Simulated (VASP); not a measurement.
# MoSe (F-43m) in VASP: a series of runs, part 2 of 2

VASP 6.6.1. The steps go on from the part before.

## (3) Single point, PBEsol, collinear spin

This run uses another cell than the first one, of 28.20 Å³/atom.

The input, INCAR:

```
SYSTEM = MoSe
ALGO = Normal
EDIFF = 1E-6
ENCUT = 500
GGA = PS
GGA_COMPAT = .FALSE.
ISIF = 2
ISMEAR = 0
ISPIN = 2
LASPH = .TRUE.
LCHARG = .TRUE.
LELF = .TRUE.
LMAXMIX = 4
LORBIT = 11
LREAL = .FALSE.
LVHAR = .TRUE.
LWAVE = .FALSE.
MAGMOM = 3.5 0
NBANDS = 21
NELM = 200
PREC = Accurate
SIGMA = 0.1
```

The input, KPOINTS:

```
k-points
0
G
  14 14 14
  0 0 0
```

The input, POSCAR:

```
MoSe
1.0
    0.0000000000      3.0437710580      3.0437710580
    3.0437710580      0.0000000000      3.0437710580
    3.0437710580      3.0437710580      0.0000000000
Mo Se
1 1
Direct
    0.0000000000      0.0000000000      0.0000000000
    0.2500000000      0.2500000000      0.2500000000
```

Potentials or basis: VASP PAW PBE potentials, release 64 (Mo_sv, Se).

On the command line:

```
$ cat potpaw_PBE.64/Mo_sv/POTCAR potpaw_PBE.64/Se/POTCAR > POTCAR
$ mpirun -np 1 vasp_std > vasp.out
```

OUTCAR:

```text
SYSTEM = MoSe
   EDIFF = 1E-6
   ENCUT = 500
   GGA = PS
   ISIF = 2
   ISMEAR = 0
   ISPIN = 2
   LASPH = .TRUE.
   LORBIT = 11
   LREAL = .FALSE.
   NELM = 200
   PREC = Accurate

 ion  position               nearest neighbor table
   1  0.000  0.000  0.000-   2 2.64   2 2.64   2 2.64   2 2.64
   2  0.250  0.250  0.250-   1 2.64   1 2.64   1 2.64   1 2.64

  LATTYP: Found a face centered cubic cell.
 ALAT       =     6.0875421160

  Lattice vectors:

 A1 = (   0.0000000000,   3.0437710580,   3.0437710580)
 A2 = (   3.0437710580,   0.0000000000,   3.0437710580)
 A3 = (   3.0437710580,   3.0437710580,   0.0000000000)

Analysis of symmetry for initial positions (statically):
=====================================================================
 Subroutine PRICEL returns:
 Original cell was already a primitive cell.

 Routine SETGRP: Setting up the symmetry group for a
 face centered cubic supercell.

 Subroutine GETGRP returns: Found 24 space group operations
 (whereof 24 operations were pure point group operations)
 out of a pool of 48 trial point group operations.

The static configuration has the point symmetry T_d .

Analysis of symmetry for dynamics (positions and initial velocities):
=====================================================================
 Subroutine PRICEL returns:
 Original cell was already a primitive cell.

 Routine SETGRP: Setting up the symmetry group for a
 face centered cubic supercell.

 Subroutine GETGRP returns: Found 24 space group operations
 (whereof 24 operations were pure point group operations)
 out of a pool of 48 trial point group operations.

The dynamic configuration has the point symmetry T_d .

Analysis of structural, dynamic, and magnetic symmetry:
=====================================================================
 Subroutine PRICEL returns:
 Original cell was already a primitive cell.

 Routine SETGRP: Setting up the symmetry group for a
 face centered cubic supercell.
[... 138 lines left out ...]
  energy-cutoff  :      500.00
  volume of cell :       56.40
 maximum number of plane-waves:      1459
   NGX = 15   NGY = 15   NGZ = 15

 number of electron      19.9999998 magnetization       1.4388625

 Free energy of the ion-electron system (eV)
  ---------------------------------------------------
  ext. energy  EPLUGINS =         0.00000000
  ---------------------------------------------------
  free energy    TOTEN  =       -13.83778367 eV

  energy without entropy =      -13.82477476  energy(sigma->0) =      -13.83127921

 E-fermi :   4.2699     XC(G=0):  -9.4508

 val. band max:        4.2680307398   @ k =  -0.3571   0.0714   0.0000
 cond. band min:       4.2739719971   @ k =   0.4286   0.0714   0.0000
 fundamental gap:      0.0059412573
 Fermi energy:         4.2698707291

 spin component 1

 k-point     1 :       0.0000    0.0000    0.0000
  band No.  band energies     occupation
      1     -57.2371      1.00000
      2     -31.3781      1.00000
      3     -31.3781      1.00000
      4     -31.3781      1.00000
      5      -9.7574      1.00000
      6      -0.0849      1.00000
[... 565 lines left out ...]
     20      15.9497      0.00000
     21      18.0151      0.00000

 [... further k-points ...]

 spin component 2

 k-point     1 :       0.0000    0.0000    0.0000
  band No.  band energies     occupation
      1     -56.4424      1.00000
      2     -30.5056      1.00000
      3     -30.5056      1.00000
      4     -30.5056      1.00000
      5      -9.7492      1.00000
      6       0.1670      1.00000
[... 565 lines left out ...]
     20      16.2372      0.00000
     21      18.2831      0.00000

 [... further k-points ...]
[... 5 lines left out ...]
  --------------------------------------------------------------------------------------
  -------------------------------------------------------------------------------------
  Total       -5.5013800     -5.5013800     -5.5013800      0.0000000      0.0000000     -0.0000000
  in kB     -156.2846336   -156.2846336   -156.2846336      0.0000000      0.0000000     -0.0000000
  external PRESSURE =    -156.2846336 kB  Pullay stress =       0.0000000 kB

 VOLUME and BASIS-vectors are now :
 -----------------------------------------------------------------------------
  energy-cutoff  :      500.00
  volume of cell :       56.40
      direct lattice vectors                 reciprocal lattice vectors
     0.000000000  3.043771058  3.043771058    -0.164269911  0.164269911  0.164269911
     3.043771058  0.000000000  3.043771058     0.164269911 -0.164269911  0.164269911
     3.043771058  3.043771058  0.000000000     0.164269911  0.164269911 -0.164269911

 POSITION                                       TOTAL-FORCE (eV/Angst)
 -----------------------------------------------------------------------------------
      0.00000      0.00000      0.00000         0.000000      0.000000      0.000000
      1.52189      1.52189      1.52189        -0.000000     -0.000000     -0.000000
 -----------------------------------------------------------------------------------
    total drift:                                0.000000      0.000000     -0.000000

  FREE ENERGIE OF THE ION-ELECTRON SYSTEM (eV)
  ---------------------------------------------------
  free  energy   TOTEN  =       -13.8377836709 eV

  energy  without entropy=      -13.8247747552  energy(sigma->0) =      -13.83127921

 total charge

# of ion       s       p       d       tot
------------------------------------------
    1        2.217   6.054   3.870  12.142
    2        1.429   2.299   0.076   3.804
--------------------------------------------------
tot          3.646   8.353   3.946  15.945

 magnetization (x)

# of ion       s       p       d       tot
------------------------------------------
    1        0.027   0.010   1.236   1.274
    2       -0.004  -0.054   0.013  -0.045
--------------------------------------------------
tot          0.023  -0.044   1.249   1.229
```

OSZICAR:

```text
N       E                     dE             d eps       ncg     rms          rms(c)
DAV:   1     0.128174190744E+03    0.12817E+03   -0.92965E+03  8928   0.822E+02
DAV:   2    -0.962681377810E+01   -0.13780E+03   -0.13308E+03 10324   0.240E+02
DAV:   3    -0.137930368854E+02   -0.41662E+01   -0.41222E+01 10464   0.377E+01
DAV:   4    -0.138174985091E+02   -0.24462E-01   -0.24458E-01  9461   0.326E+00
DAV:   5    -0.138176568951E+02   -0.15839E-03   -0.15838E-03 10572   0.270E-01    0.117E+01
DAV:   6    -0.137169111353E+02    0.10075E+00   -0.20574E+00  9196   0.881E+00    0.442E+00
DAV:   7    -0.138151828407E+02   -0.98272E-01   -0.22890E-01  9126   0.327E+00    0.262E+00
DAV:   8    -0.138241641258E+02   -0.89813E-02   -0.73580E-03 10391   0.535E-01    0.127E+00
DAV:   9    -0.138356975753E+02   -0.11533E-01   -0.12977E-02  9401   0.609E-01    0.518E-01
DAV:  10    -0.138376325932E+02   -0.19350E-02   -0.27470E-03  9976   0.290E-01    0.279E-01
DAV:  11    -0.138375451046E+02    0.87489E-04   -0.69825E-04  9716   0.148E-01    0.114E-01
DAV:  12    -0.138377615655E+02   -0.21646E-03   -0.19160E-04  9506   0.659E-02    0.324E-02
DAV:  13    -0.138377831571E+02   -0.21592E-04   -0.24264E-05 10081   0.274E-02    0.821E-03
DAV:  14    -0.138377836709E+02   -0.51377E-06   -0.19935E-06  9900   0.768E-03
   1 F= -.13837784E+02 E0= -.13831279E+02  d E =-.130089E-01  mag=     1.4376
```

It took 3.2 min on 1 thread of Oxide Virtual Turin-like, shared host; peak memory 0.29 GiB.

Results:

```
Free energy                                           : -13.8378 eV
Pressure                                              : -15.6 GPa
Net moment                                            : 1.44 μB per cell
Site moments                                          : Mo +1.27; Se -0.04 μB
Valence electrons inside the program's atomic spheres : Mo 12.14; Se 3.80
```

Caveat: the cell stands under tension; the PAW data sets were made with another functional, which shifts forces and pressure a little.
